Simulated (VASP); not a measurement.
# H14SO6 in VASP: notebook

H14SO6 is run at these levels: LDA; tasks: single point.

All numbers are computed with VASP 6.6.1; they aren't measurements. Logs are shortened: lines on timing, memory, paths and dates and some standing lists are left out, and cuts for length are marked.

### 1 The cell of the first run

The cell holds an amorphous packing of atoms, 21 atoms: a = 6.214 Å, b = 6.214 Å, c = 6.214 Å, α = 90.00°, β = 90.00°, γ = 90.00°.

### 2 Single point, LDA

INCAR

```
SYSTEM = H14SO6
PREC = Accurate ; ENCUT = 520
EDIFF = 1E-6 ; ISMEAR = -1
SIGMA = 0.05 ; LREAL = .FALSE.
LASPH = .TRUE. ; NELM = 120
ALGO = Normal ; ISIF = 2
LWAVE = .FALSE. ; LCHARG = .FALSE.
GGA = CA ; NBANDS = 44
GGA_COMPAT = .FALSE.
```

KPOINTS

```
Automatic mesh
0
G
  1 1 1
  0 0 0
```

POSCAR

```
H14SO6
1.0
    6.2144650000      0.0000000000      0.0000000000
    0.0000000000      6.2144650000      0.0000000000
    0.0000000000      0.0000000000      6.2144650000
O H S
6 14 1
Direct
    0.7128851800      0.8044457568      0.8912110697
    0.6752310939      0.5459198821      0.2184741567
    0.8531064219      0.6095295412      0.5501036694
    0.2222556568      0.7884508160      0.5222171176
    0.4002436252      0.0457641969      0.7692375772
    0.4429504390      0.4342610345      0.6215981585
    0.7058531989      0.6741207811      1.0013573172
    0.8534926176      0.8818619141      0.9213504300
    0.7355098146      0.6158856796      0.3538679516
    0.7657135409      0.4203097129      0.1925507666
    1.0089525003      0.6760678514      0.5229090517
    0.8142937485      0.6574660892      0.6992717796
    0.2436412467      0.8643543732      0.3871129695
    0.2795896348      0.8999004741      0.6368850738
    0.4175419767      0.1933231581      0.7064485841
    0.5432486948     -0.0288842241      0.7882094436
    0.5958356834      0.4329576239      0.5656802315
    0.3634584795      0.5672571975      0.5694778231
    0.3430705620      0.2960512289      0.2629349429
    0.2282255995      0.1470279421     -0.0003540128
    0.1474463208      0.2028332286      0.2122467501
```

Potentials or basis: VASP PAW LDA potentials, release 64 (O, H, S).

Started as:

```
$ cat potpaw_LDA.64/O/POTCAR potpaw_LDA.64/H/POTCAR potpaw_LDA.64/S/POTCAR > POTCAR
$ mpirun -np 1 vasp_gam > vasp.out
```

OUTCAR:

```text
SYSTEM = H14SO6
   PREC = Accurate
   ENCUT = 520
   EDIFF = 1E-6
   ISMEAR = -1
   LREAL = .FALSE.
   LASPH = .TRUE.
   NELM = 120
   ISIF = 2
   GGA = CA

 ion  position               nearest neighbor table
   1  0.713  0.804  0.891-   8 1.01   7 1.06
   2  0.675  0.546  0.218-  10 0.98   9 1.02
   3  0.853  0.610  0.550-  12 1.00  11 1.07   9 1.42
   4  0.222  0.788  0.522-  13 0.97  14 1.06
   5  0.400  0.046  0.769-  15 1.00  16 1.01
   6  0.443  0.434  0.622-  17 1.01  18 1.02
   7  0.706  0.674  0.001-   1 1.06
   8  0.853  0.882  0.921-   1 1.01
   9  0.736  0.616  0.354-   2 1.02   3 1.42
  10  0.766  0.420  0.193-   2 0.98
  11  0.009  0.676  0.523-   3 1.07
  12  0.814  0.657  0.699-   3 1.00
  13  0.244  0.864  0.387-   4 0.97
  14  0.280  0.900  0.637-   4 1.06
  15  0.418  0.193  0.706-   5 1.00
  16  0.543  0.971  0.788-   5 1.01
  17  0.596  0.433  0.566-   6 1.01
  18  0.363  0.567  0.569-   6 1.02
  19  0.343  0.296  0.263-  21 1.38
  20  0.228  0.147  1.000-  21 1.46
  21  0.147  0.203  0.212-  19 1.38  20 1.46

  LATTYP: Found a simple cubic cell.
 ALAT       =     6.2144650000

  Lattice vectors:

 A1 = (   6.2144650000,   0.0000000000,   0.0000000000)
 A2 = (   0.0000000000,   6.2144650000,   0.0000000000)
 A3 = (   0.0000000000,   0.0000000000,   6.2144650000)

Analysis of symmetry for initial positions (statically):
=====================================================================
 Subroutine PRICEL returns:
 Original cell was already a primitive cell.

 Routine SETGRP: Setting up the symmetry group for a
 simple cubic supercell.

 Subroutine GETGRP returns: Found  1 space group operations
 (whereof  1 operations were pure point group operations)
 out of a pool of 48 trial point group operations.

The static configuration has the point symmetry C_1 .

Analysis of symmetry for dynamics (positions and initial velocities):
=====================================================================
 Subroutine PRICEL returns:
 Original cell was already a primitive cell.

 Routine SETGRP: Setting up the symmetry group for a
 simple cubic supercell.

 Subroutine GETGRP returns: Found  1 space group operations
 (whereof  1 operations were pure point group operations)
 out of a pool of 48 trial point group operations.

The dynamic configuration has the point symmetry C_1 .

 Subroutine INISYM returns: Found  1 space group operations
 (whereof  1 operations are pure point group operations),
 and found     1 'primitive' translations

----------------------------------------------------------------------------------------

                                     Primitive cell

  volume of cell :     240.0000

  direct lattice vectors                    reciprocal lattice vectors
     6.214465000  0.000000000  0.000000000     0.160914898  0.000000000  0.000000000
     0.000000000  6.214465000  0.000000000     0.000000000  0.160914898  0.000000000
     0.000000000  0.000000000  6.214465000     0.000000000  0.000000000  0.160914898

  length of vectors
     6.214465000  6.214465000  6.214465000     0.160914898  0.160914898  0.160914898

  position of ions in fractional coordinates (direct lattice)
     0.712885180  0.804445757  0.891211070
     0.675231094  0.545919882  0.218474157
     0.853106422  0.609529541  0.550103669
     0.222255657  0.788450816  0.522217118
     0.400243625  0.045764197  0.769237577
     0.442950439  0.434261034  0.621598158
[... 13 lines left out ...]
     0.228225599  0.147027942  0.999645987
     0.147446321  0.202833229  0.212246750

  ion indices of the primitive-cell ions
   primitive index   ion index
                 1           1
                 2           2
                 3           3
                 4           4
                 5           5
                 6           6
[... 13 lines left out ...]
                20          20
                21          21

----------------------------------------------------------------------------------------

 KPOINTS: Automatic mesh

Automatic generation of k-mesh.
[... 45 lines left out ...]
   TEBEG  =    0.0;   TEEND  =   0.0 temperature during run
   PSTRESS=    0.0 pullay stress
   NELECT =      56.0000    total number of electrons
   NUPDOWN=      -1.0000    fix difference up-down
   EMIN   =  10.00;   EMAX   =-10.00  energy-range for DOS
   EFERMI =   0.00;   METHOD = LEGACY
   ISMEAR =    -1;   SIGMA  =   0.05  broadening in eV -4-tet -1-fermi 0-gaus
   EFERMI_NEDOS =   21; number of points for ismear=-14 and -15
   IALGO  =     38    algorithm
   IMIX   =      4    mixing-type and parameters
     AMIX     =   0.40;   BMIX     =  1.00
     AMIX_MAG =   1.60;   BMIX_MAG =  1.00
  volume/ion in A,a.u.               =      11.43        77.12
  Fermi-wavevector in a.u.,A,eV,Ry     =   1.007861  1.904580 13.820564  1.015783
  Thomas-Fermi vector in A             =   2.140692
   LORBIT       =      0    0 simple, 1 ext, 2 COOP (PROOUT), +10 PAW based schemes
   GGA     = CA    functional components
   LHFCALC =     F    Hartree Fock is set to
   AEXX    =    0.0000 exact exchange contribution
   IVDW    =     0    specifies the selected vdW correction
   LEPSILON=     F    determine dielectric tensor
   LRPA    =     F    only Hartree local field effects (RPA)
 non-spin polarized calculation
  energy-cutoff  :      520.00
  volume of cell :      240.00
 maximum number of plane-waves:      3226
 NGX is ok and might be reduce to    48
   NGX = 23   NGY = 23   NGZ = 23

 number of electron      55.9999991 magnetization

 Free energy of the ion-electron system (eV)
  ---------------------------------------------------
  ext. energy  EPLUGINS =         0.00000000
  ---------------------------------------------------
  free energy    TOTEN  =      -105.12181465 eV

  energy without entropy =     -105.12181465  energy(sigma->0) =     -105.12181465

 E-fermi :  -1.7419     XC(G=0):  -7.0009

 val. band max:       -3.0059006871   @ k =   0.0000   0.0000   0.0000
 cond. band min:       0.7839583270   @ k =   0.0000   0.0000   0.0000
 fundamental gap:      3.7898590141
 Fermi energy:        -1.7418572132

 k-point     1 :       0.0000    0.0000    0.0000
  band No.  band energies     occupation
      1     -22.5039      2.00000
      2     -22.0437      2.00000
      3     -21.6597      2.00000
      4     -21.3158      2.00000
      5     -20.9187      2.00000
      6     -20.6146      2.00000
[... 32 lines left out ...]
     39       6.4912      0.00000
     40       6.6653      0.00000
 [bands above 40 left out]

------------------------ aborting loop because EDIFF is reached ----------------------------------------

  FORCE on cell =-STRESS in cart. coord.  units (eV):
  Direction    XX          YY          ZZ          XY          YZ          ZX
  --------------------------------------------------------------------------------------
  -------------------------------------------------------------------------------------
  Total       -4.3421352     -1.7394348      0.5623502     -0.1898378      0.3537667      1.6062559
  in kB      -28.9869608    -11.6120125      3.7541031     -1.2673076      2.3616538     10.7229452
  external PRESSURE =     -12.2816234 kB  Pullay stress =       0.0000000 kB

 VOLUME and BASIS-vectors are now :
 -----------------------------------------------------------------------------
  energy-cutoff  :      520.00
  volume of cell :      240.00
      direct lattice vectors                 reciprocal lattice vectors
     6.214465000  0.000000000  0.000000000     0.160914898  0.000000000  0.000000000
     0.000000000  6.214465000  0.000000000     0.000000000  0.160914898  0.000000000
     0.000000000  0.000000000  6.214465000     0.000000000  0.000000000  0.160914898

 POSITION                                       TOTAL-FORCE (eV/Angst)
 -----------------------------------------------------------------------------------
      4.43020      4.99920      5.53840         1.919885      0.023981      0.488381
      4.19620      3.39260      1.35770        -0.728220     -0.095652     -2.041361
      5.30160      3.78790      3.41860         1.550841      0.223148      0.271674
      1.38120      4.89980      3.24530         0.001173     -0.654405      0.456840
      2.48730      0.28440      4.78040        -0.203392     -0.275360      0.164748
      2.75270      2.69870      3.86290         0.924632     -0.489364     -0.309378
[... 13 lines left out ...]
      1.41830      0.91370      6.21226        -0.288036      0.168320      1.225999
      0.91630      1.26050      1.31900         0.907237     -0.215557     -1.281635
 -----------------------------------------------------------------------------------
    total drift:                               -0.000738     -0.000613      0.000828

  FREE ENERGIE OF THE ION-ELECTRON SYSTEM (eV)
  ---------------------------------------------------
  free  energy   TOTEN  =      -105.1218146475 eV

  energy  without entropy=     -105.1218146474  energy(sigma->0) =     -105.12181465
```

It used 28 s of CPU time on 1 thread of AMD EPYC 7R13 Processor (Zen 3), on a shared host.

Results:

* Free energy: -105.1218 eV
* Pressure: -1.2 GPa
* Largest force: 2.169 eV/Å
* Band gap on the k mesh: 3.79 eV

Forces on the atoms (eV/Å):
```
O    1.920  0.024  0.488
O   -0.728 -0.096 -2.041
O    1.551  0.223  0.272
O    0.001 -0.654  0.457
O   -0.203 -0.275  0.165
O    0.925 -0.489 -0.309
H   -0.437  0.910  0.527
H   -1.364 -0.736 -0.073
H    0.384 -0.167  0.501
H    0.314 -0.183  0.202
H   -0.973 -0.340  0.426
H   -0.376  0.405 -0.352
H   -0.072  0.460 -0.736
H    0.176  0.027 -0.028
H   -0.094  0.714 -0.263
H   -0.319 -0.139  0.545
H   -1.099  0.560  0.264
H    0.301 -0.178  0.022
H   -0.525 -0.018 -0.012
H   -0.288  0.168  1.226
S    0.907 -0.216 -1.282
```

Levels at points of the mesh, in eV from the valence-band top:
```tsv
k point	band 24	band 25	band 26	band 27	band 28	band 29	band 30	band 31	band 32	band 33
(0.00, 0.00, 0.00)	-1.16	-1.01	-0.82	-0.64	0.00	3.79	5.56	6.43	6.81	7.79
```

Caveat: the k points lie up to 1.01 Å⁻¹ apart.

### 3 Single point, LDA

INCAR

```
SYSTEM = H14SO6
  PREC = Accurate
  ENCUT = 520
  EDIFF = 1E-6
  ISMEAR = -1
  SIGMA = 0.05
  LREAL = .False.
  LASPH = .True.
  NELM = 120
  ALGO = Normal
  ISIF = 2
  LWAVE = .False.
  LCHARG = .True.
  GGA = CA
  LELF = .True.
  LVHAR = .True.
  NBANDS = 44
  GGA_COMPAT = .False.
```

KPOINTS

```
Automatic mesh
0
Gamma
  1 1 1
  0 0 0
```

POSCAR

```
H14SO6
1.0
    6.2144650000      0.0000000000      0.0000000000
    0.0000000000      6.2144650000      0.0000000000
    0.0000000000      0.0000000000      6.2144650000
O H S
6 14 1
Direct
    0.7242457718      0.8038503717      0.8766482714
    0.6360322248      0.6040423431      0.2101065820
    0.8795125566      0.6043641729      0.5497979311
    0.2687922452      0.7837038265      0.5158609792
    0.4074687041      0.0427550883      0.8126363251
    0.4677796077      0.4141466723      0.6080330326
    0.6954098221      0.6965362264      1.0326552648
    0.8466859175      0.9026038444      0.9005763167
    0.7280272719      0.6094169007      0.3427487322
    0.6211475968      0.4567730287      0.1740294619
    1.0412481203      0.6620521638      0.5335616179
    0.8215831934      0.6941868689      0.6732196577
    0.2768058071      0.8728345883      0.3844095992
    0.3200275486      0.8936087016      0.6290324268
    0.4188292958      0.1944817454      0.7614814791
    0.5467888225     -0.0309439348      0.8449158536
    0.6154994839      0.4626946970      0.5913783407
    0.3965103995      0.5518898248      0.5734363296
    0.3065267887      0.2467308127      0.3708283818
    0.2876192882      0.1772638514      0.0666348592
    0.1493129336      0.1978931412      0.2275819399
```

Potentials or basis: VASP PAW LDA potentials, release 64 (O, H, S).

Started as:

```
$ cat potpaw_LDA.64/O/POTCAR potpaw_LDA.64/H/POTCAR potpaw_LDA.64/S/POTCAR > POTCAR
$ mpirun -np 1 vasp_gam > vasp.out
```

Run time: 40 s. Hardware: 1 thread of Intel Xeon 8259CL, shared host; peak memory 0.24 GiB.

The run converged. Its results:

* Free energy: -105.2563 eV
* Pressure: 0.4 GPa
* Largest force: 1.712 eV/Å
* Band gap on the k mesh: 3.79 eV

Forces in eV/Å, atoms in the order of the input:
```
O    0.532 -0.135  0.934
O   -0.361  1.159 -0.859
O    1.253  0.465 -0.529
O    0.071  0.022  0.185
O   -1.349  0.468 -0.155
O   -0.183 -0.450  0.101
H    0.230  1.162 -0.572
H   -0.254 -0.481  0.253
H    1.171  0.339  0.862
H   -0.354 -1.654 -0.265
H   -1.497 -0.380 -0.054
H   -0.198 -0.141  0.187
H   -0.302 -0.174 -0.377
H   -0.091 -0.077  0.549
H    0.472  0.071 -0.414
H    0.609 -0.407  0.058
H    1.269 -0.392  0.163
H   -0.997  0.639 -0.203
H    0.114  0.314  0.296
H    0.604 -0.381 -0.915
S   -0.739  0.032  0.755
```

Stress tensor (GPa, compression positive):
```
 0.34 -1.52 -0.22
-1.52  0.22  0.81
-0.22  0.81  0.54
```

Levels at points of the mesh, in eV from the valence-band top:
| k point | band 25 | band 26 | band 27 | band 28 | band 29 | band 30 | band 31 | band 32 |
| --- | --- | --- | --- | --- | --- | --- | --- | --- |
| (0.00, 0.00, 0.00) | -1.12 | -1.01 | -0.89 | 0.00 | 3.79 | 6.16 | 6.38 | 6.73 |

Caveat: the k points lie up to 1.01 Å⁻¹ apart.

### 4 Single point, LDA

INCAR

```
  PREC = Accurate
  ENCUT = 520
  EDIFF = 1E-6
  ISMEAR = -1
  SIGMA = 0.05
  LREAL = F
  LASPH = T
  NELM = 120
  ALGO = Normal
  ISIF = 2
  LWAVE = F
  LCHARG = F
  GGA = CA
  NBANDS = 44
  GGA_COMPAT = F
```

KPOINTS

```
regular mesh
0
Gamma
  1 1 1
```

POSCAR

```
H14SO6
1.0
    6.2144650000      0.0000000000      0.0000000000
    0.0000000000      6.2144650000      0.0000000000
    0.0000000000      0.0000000000      6.2144650000
O H S
6 14 1
Direct
    0.7758029050      0.8424055812      0.9053715807
    0.6326691035      0.6675554533      0.2282577824
    0.8762942586      0.6284692246      0.5369569223
    0.2419677317      0.7765913880      0.5509404269
    0.4257969109      0.0469549672      0.7952575161
    0.4857859848      0.3902025355      0.5767833595
    0.7272709718      0.7736788283      1.0538638483
    0.8767126374      0.9415613412      0.9611768672
    0.7496703256      0.6387677781      0.3380500172
    0.5609493335      0.5364259031      0.1928243220
    1.0299036200      0.6740403237      0.5404326841
    0.8393803811      0.7212849376      0.6617786085
    0.2568201768      0.8649658498      0.4226912534
    0.2883112223      0.8678945010      0.6802516387
    0.4717059312      0.1752363236      0.7151701715
    0.5583586037     -0.0260521219      0.8581108752
    0.6285174991      0.4474077817      0.5639262591
    0.3841199524      0.5242929198      0.5780706787
    0.3131403910      0.2450733893      0.3347190788
    0.2850285584      0.1278147033      0.0212890410
    0.1417660249      0.1961552603      0.1974425795
```

Started as:

```
$ cat potpaw_LDA.64/O/POTCAR potpaw_LDA.64/H/POTCAR potpaw_LDA.64/S/POTCAR > POTCAR
$ mpirun -np 1 vasp_gam > vasp.out
```

It took 33 s on 1 thread of Intel Xeon 8259CL, shared host; peak memory 0.24 GiB.

It converged, with:

```yaml
Free_energy: -105.2712 eV
Pressure: 1.0 GPa
Largest_force: 2.415 eV/Å
Band_gap_on_the_k_mesh: 3.74 eV
```

Forces on the atoms (eV/Å):
```
O   -0.977 -0.528 -0.245
O   -0.065  1.052 -0.420
O   -0.862 -0.496  0.396
O    0.249 -0.934  0.880
O   -0.398 -1.211  1.483
O   -2.300  0.737 -0.037
H   -0.570 -0.815 -0.346
H    1.564  1.484  0.254
H    0.271  0.147  0.825
H   -0.524 -0.966 -0.259
H    1.231 -0.118 -0.596
H   -0.993  0.016  0.537
H    0.135  0.525 -0.515
H    0.397  0.432 -0.650
H   -0.045  1.132 -0.688
H    0.169 -0.042 -0.333
H    1.588  0.639 -0.059
H    0.938 -0.947 -0.136
H   -0.491 -0.084 -0.305
H   -0.635  0.347  0.639
S    1.318 -0.371 -0.425
```

Stress tensor (GPa, compression positive):
```
 2.09  2.58  0.07
 2.58  0.85 -1.26
 0.07 -1.26 -0.06
```

Levels at points of the mesh, in eV from the valence-band top:
```csv
k point,band 25,band 26,band 27,band 28,band 29,band 30,band 31,band 32
"(0.00, 0.00, 0.00)",-1.40,-1.33,-0.99,0.00,3.74,5.86,6.40,6.54
```

Caveat: the k points lie up to 1.01 Å⁻¹ apart.

### 5 Single point, LDA

INCAR is that of step 4.

KPOINTS is that of step 4.

POSCAR

```
H14SO6
1.0
    6.2144650000      0.0000000000      0.0000000000
    0.0000000000      6.2144650000      0.0000000000
    0.0000000000      0.0000000000      6.2144650000
O H S
6 14 1
Direct
    0.7976390566      0.8861744334      0.9141253511
    0.5978632111      0.7075910798      0.2211775269
    0.8354701491      0.6187016903      0.5751581190
    0.2666359856      0.7650698813      0.5256285135
    0.4276635237      0.0823401532      0.7716673921
    0.4856572529      0.4072434232      0.4962615446
    0.7122254289      0.7865359287      1.0197016155
    0.9352534772      0.9283824110      0.9811142230
    0.6709990321      0.7418176786      0.3543346048
    0.5496531077      0.5604987718      0.2493215426
    0.9870197998      0.5683031444      0.5536277057
    0.8406194258      0.7177609014      0.7019268754
    0.3067520696      0.8414561833      0.3923748867
    0.3131564825      0.8793999162      0.6385585887
    0.4488399243      0.2000172179      0.6595257999
    0.5799372915      0.0372196158      0.8277623255
    0.6289680608      0.4743127526      0.5276077667
    0.3989402145      0.5436831650      0.5125300408
    0.3029544780      0.2326507592      0.3408982109
    0.2902582925      0.1295525842      0.0244107900
    0.1426510568      0.1761374471      0.1989712711
```

Started as:

```
$ cat potpaw_LDA.64/O/POTCAR potpaw_LDA.64/H/POTCAR potpaw_LDA.64/S/POTCAR > POTCAR
$ mpirun -np 1 vasp_gam > vasp.out
```

It took 34 s on 1 thread of Intel Xeon 8259CL, shared host; peak memory 0.24 GiB.

The run converged. Its results:

* Free energy: -105.3259 eV
* Pressure: -1.2 GPa
* Largest force: 1.498 eV/Å
* Band gap on the k mesh: 3.65 eV

Forces on the atoms (eV/Å):
```
O   -0.417 -0.507 -0.471
O   -0.559  0.393 -1.334
O    0.701 -0.525 -0.221
O    0.401  0.572  0.764
O    1.222 -0.586  0.319
O   -0.070 -0.279 -0.109
H    0.572  0.614  0.289
H   -0.329  0.002  0.211
H    1.027  0.243  0.777
H   -0.257 -0.603 -0.099
H   -0.805  0.686 -0.100
H   -0.114  0.335  0.410
H   -0.319 -0.153 -0.323
H   -0.053 -0.509 -0.313
H    0.067  0.148  0.392
H   -1.098  0.244 -0.515
H    0.965 -0.411  0.490
H   -0.939  0.295  0.288
H   -0.040 -0.024 -0.266
H   -0.651  0.418  0.600
S    0.697 -0.354 -0.789
```

Stress tensor (GPa, compression positive):
```
-1.66  0.48  0.23
 0.48 -1.07 -0.51
 0.23 -0.51 -0.73
```

Levels at points of the mesh, in eV from the valence-band top:
| k point | band 25 | band 26 | band 27 | band 28 | band 29 | band 30 | band 31 | band 32 |
| --- | --- | --- | --- | --- | --- | --- | --- | --- |
| (0.00, 0.00, 0.00) | -1.64 | -1.44 | -1.19 | 0.00 | 3.65 | 5.85 | 6.45 | 6.52 |

Caveat: the k points lie up to 1.01 Å⁻¹ apart.
